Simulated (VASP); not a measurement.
# Ti (Fm-3m) in VASP: a series of runs

Runs on Ti. Level: PBE. Tasks: single point.

All numbers are computed with VASP 6.6.1; they aren't measurements. Logs are shortened: lines on timing, memory, paths and dates and some standing lists are left out, and cuts for length are marked.

### Step 1. The cell of the first run

Symmetry: Fm-3m, No. 225, cubic system. Conventional cell: a = 3.950 Å, b = 3.950 Å, c = 3.950 Å, α = 90.00°, β = 90.00°, γ = 90.00°. Ti (site symmetry m-3m) has 12 Ti at 2.79 Å within 3.7 Å.

This isn't the form of Ti at room conditions, which is hcp.

### Step 2. Single point, PBE (15.40 Å³/atom)

Contents of INCAR:

```
PREC = Accurate ; ENCUT = 500
EDIFF = 1E-6 ; ISMEAR = -1
SIGMA = 0.1 ; LREAL = F
LASPH = T ; NELM = 120
ALGO = Normal ; ISIF = 2
LWAVE = F ; LCHARG = T
GGA = PE ; LELF = T
LVHAR = T ; NBANDS = 12
GGA_COMPAT = F
```

Contents of KPOINTS:

```
regular mesh
0
Gamma
  17 17 17
```

Contents of POSCAR:

```
Ti
1.0
    0.0000000000      1.9748256540      1.9748256540
    1.9748256540      0.0000000000      1.9748256540
    1.9748256540      1.9748256540      0.0000000000
Ti
1
Direct
    0.0000000000      0.0000000000      0.0000000000
```

Potentials or basis: VASP PAW PBE potentials, release 64 (Ti_sv).

Run with:

```sh
> cat potpaw_PBE.64/Ti_sv/POTCAR > POTCAR
> mpirun -np 1 vasp_std > vasp.out
```

OUTCAR:

```text
PREC = Accurate
   ENCUT = 500
   EDIFF = 1E-6
   ISMEAR = -1
   LREAL = F
   LASPH = T
   NELM = 120
   ISIF = 2
   GGA = PE

 ion  position               nearest neighbor table
   1  0.000  0.000  0.000-

  LATTYP: Found a face centered cubic cell.
 ALAT       =     3.9496513080

  Lattice vectors:

 A1 = (   0.0000000000,   1.9748256540,   1.9748256540)
 A2 = (   1.9748256540,   0.0000000000,   1.9748256540)
 A3 = (   1.9748256540,   1.9748256540,   0.0000000000)

Analysis of symmetry for initial positions (statically):
=====================================================================
 Subroutine PRICEL returns:
 Original cell was already a primitive cell.

 Routine SETGRP: Setting up the symmetry group for a
 face centered cubic supercell.

 Subroutine GETGRP returns: Found 48 space group operations
 (whereof 48 operations were pure point group operations)
 out of a pool of 48 trial point group operations.

The static configuration has the point symmetry O_h .

Analysis of symmetry for dynamics (positions and initial velocities):
=====================================================================
 Subroutine PRICEL returns:
 Original cell was already a primitive cell.

 Routine SETGRP: Setting up the symmetry group for a
 face centered cubic supercell.

 Subroutine GETGRP returns: Found 48 space group operations
 (whereof 48 operations were pure point group operations)
 out of a pool of 48 trial point group operations.

The dynamic configuration has the point symmetry O_h .

 Subroutine INISYM returns: Found 48 space group operations
 (whereof 48 operations are pure point group operations),
 and found     1 'primitive' translations

----------------------------------------------------------------------------------------

                                     Primitive cell

  volume of cell :      15.4034

  direct lattice vectors                    reciprocal lattice vectors
     0.000000000  1.974825654  1.974825654    -0.253186907  0.253186907  0.253186907
     1.974825654  0.000000000  1.974825654     0.253186907 -0.253186907  0.253186907
     1.974825654  1.974825654  0.000000000     0.253186907  0.253186907 -0.253186907

  length of vectors
     2.792825223  2.792825223  2.792825223     0.438532587  0.438532587  0.438532587

  position of ions in fractional coordinates (direct lattice)
     0.000000000  0.000000000  0.000000000

  ion indices of the primitive-cell ions
   primitive index   ion index
                 1           1

----------------------------------------------------------------------------------------

 KPOINTS: regular mesh

Automatic generation of k-mesh.
 Grid dimensions read from file:
 generate k-points for:   17   17   17

 Generating k-lattice:

  Cartesian coordinates                     Fractional coordinates (reciprocal lattice)
    -0.014893347  0.014893347  0.014893347     0.058823529  0.000000000  0.000000000
     0.014893347 -0.014893347  0.014893347     0.000000000  0.058823529  0.000000000
     0.014893347  0.014893347 -0.014893347     0.000000000  0.000000000  0.058823529

  Length of vectors
     0.025796035  0.025796035  0.025796035

  Shift w.r.t. Gamma in fractional coordinates (k-lattice)
     0.000000000  0.000000000  0.000000000

 Subroutine IBZKPT returns following result:
 ===========================================

 Found    165 irreducible k-points:

 Following reciprocal coordinates:
            Coordinates               Weight
  0.000000  0.000000  0.000000      1.000000
  0.058824  0.000000  0.000000      8.000000
  0.117647  0.000000  0.000000      8.000000
  0.176471  0.000000  0.000000      8.000000
  0.235294  0.000000  0.000000      8.000000
  0.294118  0.000000  0.000000      8.000000
[... 16 lines left out ...]
 -0.176471  0.058824  0.000000     24.000000
 -0.117647  0.058824  0.000000     24.000000
 [... further k-points ...]
   k-points           NKPTS =    165   k-points in BZ     NKDIM =    165   number of bands    NBANDS=     12
   number of dos      NEDOS =    301   number of ions     NIONS =      1
   total plane-waves  NPLWV =   8000
   dimension x,y,z NGX =    20 NGY =   20 NGZ =   20
   dimension x,y,z NGXF=    40 NGYF=   40 NGZF=   40
   ions per type =               1
   NGX,Y,Z   is equivalent  to a cutoff of  11.91, 11.91, 11.91 a.u.
   NGXF,Y,Z  is equivalent  to a cutoff of  23.81, 23.81, 23.81 a.u.
 SYSTEM =  unknown system
   PREC   = accura    normal or accurate (medium, high low for compatibility)
   ISTART =      0    job   : 0-new  1-cont  2-samecut
   ICHARG =      2    charge: 1-file 2-atom 10-const
   ISPIN  =      1    spin polarized calculation?
   LNONCOLLINEAR =      F non collinear calculations
   LSORBIT =      F    spin-orbit coupling
   LASPH  =      T    aspherical Exc in radial PAW
   ENCUT  =  500.0 eV  36.75 Ry    6.06 a.u.   5.09  5.09  5.09*2*pi/ulx,y,z
   NELM   =    120;   NELMIN=  2; NELMDL= -5     # of ELM steps
   EDIFF  = 0.1E-05   stopping-criterion for ELM
   LREAL  =      F    real-space projection
   EDIFFG = 0.1E-04   stopping-criterion for IOM
   NSW    =      0    number of steps for IOM
   IBRION =     -1    ionic relax: 0-MD 1-quasi-New 2-CG
   NFREE  =      0    steps in history (QN), initial steepest desc. (CG)
   ISIF   =      2    stress and relaxation
   ISYM   =      2    0-nonsym 1-usesym 2-fastsym
   POTIM  = 0.5000    time-step for ionic-motion
   TEBEG  =    0.0;   TEEND  =   0.0 temperature during run
   PSTRESS=    0.0 pullay stress
   NELECT =      12.0000    total number of electrons
   NUPDOWN=      -1.0000    fix difference up-down
   EMIN   =  10.00;   EMAX   =-10.00  energy-range for DOS
   EFERMI =   0.00;   METHOD = LEGACY
   ISMEAR =    -1;   SIGMA  =   0.10  broadening in eV -4-tet -1-fermi 0-gaus
   EFERMI_NEDOS =   21; number of points for ismear=-14 and -15
   IALGO  =     38    algorithm
   IMIX   =      4    mixing-type and parameters
     AMIX     =   0.40;   BMIX     =  1.00
     AMIX_MAG =   1.60;   BMIX_MAG =  1.00
  volume/ion in A,a.u.               =      15.40       103.95
  Fermi-wavevector in a.u.,A,eV,Ry     =   1.506364  2.846614 30.873407  2.269131
  Thomas-Fermi vector in A             =   2.617091
   LORBIT       =      0    0 simple, 1 ext, 2 COOP (PROOUT), +10 PAW based schemes
   GGA     = PE    functional components
   LHFCALC =     F    Hartree Fock is set to
   AEXX    =    0.0000 exact exchange contribution
   IVDW    =     0    specifies the selected vdW correction
   LEPSILON=     F    determine dielectric tensor
   LRPA    =     F    only Hartree local field effects (RPA)
 non-spin polarized calculation
  energy-cutoff  :      500.00
  volume of cell :       15.40
 maximum number of plane-waves:       398
   NGX = 11   NGY = 11   NGZ = 11

 number of electron      12.0000006 magnetization

 Free energy of the ion-electron system (eV)
  ---------------------------------------------------
  ext. energy  EPLUGINS =         0.00000000
  ---------------------------------------------------
  free energy    TOTEN  =        -7.71643184 eV

  energy without entropy =       -7.66744325  energy(sigma->0) =       -7.69193754

 E-fermi :   9.5665     XC(G=0): -12.0749

 val. band max:        9.5565577422   @ k =   0.2941   0.0000   0.0000
 cond. band min:       9.5734309598   @ k =  -0.2941   0.3529   0.0588
 fundamental gap:      0.0168732176
 Fermi energy:         9.5664806801

 k-point     1 :       0.0000    0.0000    0.0000
  band No.  band energies     occupation
      1     -46.9559      2.00000
      2     -22.6466      2.00000
      3     -22.6466      2.00000
      4     -22.6465      2.00000
      5       3.1990      2.00000
      6      10.5044      0.00017
      7      10.5044      0.00017
      8      10.5044      0.00017
      9      12.4239      0.00000
     10      12.4239      0.00000
     11      25.4770      0.00000
     12      30.5555      0.00000

 k-point     2 :       0.0588    0.0000    0.0000
  band No.  band energies     occupation
      1     -46.9494      2.00000
      2     -22.6813      2.00000
      3     -22.6507      2.00000
      4     -22.6507      2.00000
      5       3.3250      2.00000
      6      10.4220      0.00038
      7      10.5519      0.00011
      8      10.5519      0.00011
      9      12.3911      0.00000
     10      12.3911      0.00000
     11      25.6119      0.00000
     12      29.6095      0.00000

 k-point     3 :       0.1176    0.0000    0.0000
  band No.  band energies     occupation
      1     -46.9305      2.00000
      2     -22.7802      2.00000
      3     -22.6627      2.00000
      4     -22.6627      2.00000
      5       3.6920      2.00000
      6      10.2023      0.00346
      7      10.6731      0.00003
      8      10.6731      0.00003
      9      12.3202      0.00000
     10      12.3202      0.00000
     11      25.9067      0.00000
     12      27.9505      0.00000
[... 286 lines left out ...]
 k-point    23 :      -0.1765    0.0588    0.0000
  band No.  band energies     occupation
      1     -46.8859      2.00000
      2     -22.9930      2.00000
      3     -22.7200      2.00000
      4     -22.6781      2.00000
      5       4.5875      2.00000
      6       9.7556      0.26222
      7      10.8078      0.00001
      8      10.8942      0.00000
      9      12.0485      0.00000
     10      12.5821      0.00000
     11      25.3049      0.00000
     12      26.5988      0.00000

 k-point    24 :      -0.1176    0.0588    0.0000
  band No.  band energies     occupation
      1     -46.9166      2.00000
      2     -22.8397      2.00000
      3     -22.6943      2.00000
      4     -22.6614      2.00000
      5       3.9674      2.00000
      6      10.0349      0.01830
      7      10.7575      0.00001
      8      10.7675      0.00001
      9      12.1040      0.00000
     10      12.4618      0.00000
     11      26.0542      0.00000
     12      27.3032      0.00000

 [... further k-points ...]

------------------------ aborting loop because EDIFF is reached ----------------------------------------

  FORCE on cell =-STRESS in cart. coord.  units (eV):
  Direction    XX          YY          ZZ          XY          YZ          ZX
  --------------------------------------------------------------------------------------
  -------------------------------------------------------------------------------------
  Total        1.5063835      1.5063835      1.5063835     -0.0000000     -0.0000000      0.0000000
  in kB      156.6858795    156.6858795    156.6858795     -0.0000000     -0.0000000      0.0000000
  external PRESSURE =     156.6858795 kB  Pullay stress =       0.0000000 kB

 VOLUME and BASIS-vectors are now :
 -----------------------------------------------------------------------------
  energy-cutoff  :      500.00
  volume of cell :       15.40
      direct lattice vectors                 reciprocal lattice vectors
     0.000000000  1.974825654  1.974825654    -0.253186907  0.253186907  0.253186907
     1.974825654  0.000000000  1.974825654     0.253186907 -0.253186907  0.253186907
     1.974825654  1.974825654  0.000000000     0.253186907  0.253186907 -0.253186907

 POSITION                                       TOTAL-FORCE (eV/Angst)
 -----------------------------------------------------------------------------------
      0.00000      0.00000      0.00000         0.000000      0.000000      0.000000
 -----------------------------------------------------------------------------------
    total drift:                                0.000000     -0.000000      0.000000

  FREE ENERGIE OF THE ION-ELECTRON SYSTEM (eV)
  ---------------------------------------------------
  free  energy   TOTEN  =        -7.7164318425 eV

  energy  without entropy=       -7.6674432456  energy(sigma->0) =       -7.69193754
```

Wall time 19 s (1 thread of Intel Xeon Platinum 8259CL at 2.50GHz (Skylake/Cascade Lake), shared host); peak memory 0.14 GiB.

What came out:

| Item | Value |
| --- | --- |
| Free energy | -7.7164 eV |
| Pressure | 15.7 GPa |
| Band gap on the k mesh | zero (bands 6 and 7 overlap by 1.45 eV) |

Levels at points of the mesh, in eV from the Fermi level:
| k point | band 4 | band 5 | band 6 | band 7 | band 8 | band 9 |
| --- | --- | --- | --- | --- | --- | --- |
| (0.00, 0.00, 0.00) | -32.21 | -6.37 | 0.94 | 0.94 | 0.94 | 2.86 |

Caveat: the cell stands under pressure.

### Step 3. Single point, PBE

This run uses another cell than the first one, of 17.42 Å³/atom.

Contents of INCAR:

```
PREC = Accurate
ENCUT = 500
EDIFF = 1E-6
ISMEAR = -1
SIGMA = 0.1
LREAL = F
LASPH = T
NELM = 120
ALGO = Normal
ISIF = 2
LWAVE = F
LCHARG = F
GGA = PE
NBANDS = 12
GGA_COMPAT = F
```

Contents of KPOINTS:

```
Automatic mesh
0
Gamma
  17 17 17
```

Contents of POSCAR:

```
Ti
1.0
    0.0000000000      2.0576808002      2.0576808002
    2.0576808002      0.0000000000      2.0576808002
    2.0576808002      2.0576808002      0.0000000000
Ti
1
Direct
    0.0000000000      0.0000000000      0.0000000000
```

Potentials or basis: VASP PAW PBE potentials, release 64 (Ti_sv).

Run with:

```sh
> cat potpaw_PBE.64/Ti_sv/POTCAR > POTCAR
> mpirun -np 1 vasp_std > vasp.out
```

It took 20 s on 1 thread of Intel Xeon Platinum 8259CL at 2.50GHz (Skylake/Cascade Lake), shared host; peak memory 0.16 GiB.

Results (log left out):

- Free energy: -7.8062 eV
- Pressure: -0.3 GPa
- Band gap on the k mesh: zero (bands 6 and 7 overlap by 1.34 eV)

Levels at points of the mesh, in eV from the Fermi level:
| k point | band 3 | band 4 | band 5 | band 6 | band 7 | band 8 | band 9 | band 10 |
| --- | --- | --- | --- | --- | --- | --- | --- | --- |
| (0.00, 0.00, 0.00) | -32.58 | -32.58 | -6.09 | 0.87 | 0.87 | 0.87 | 2.50 | 2.50 |
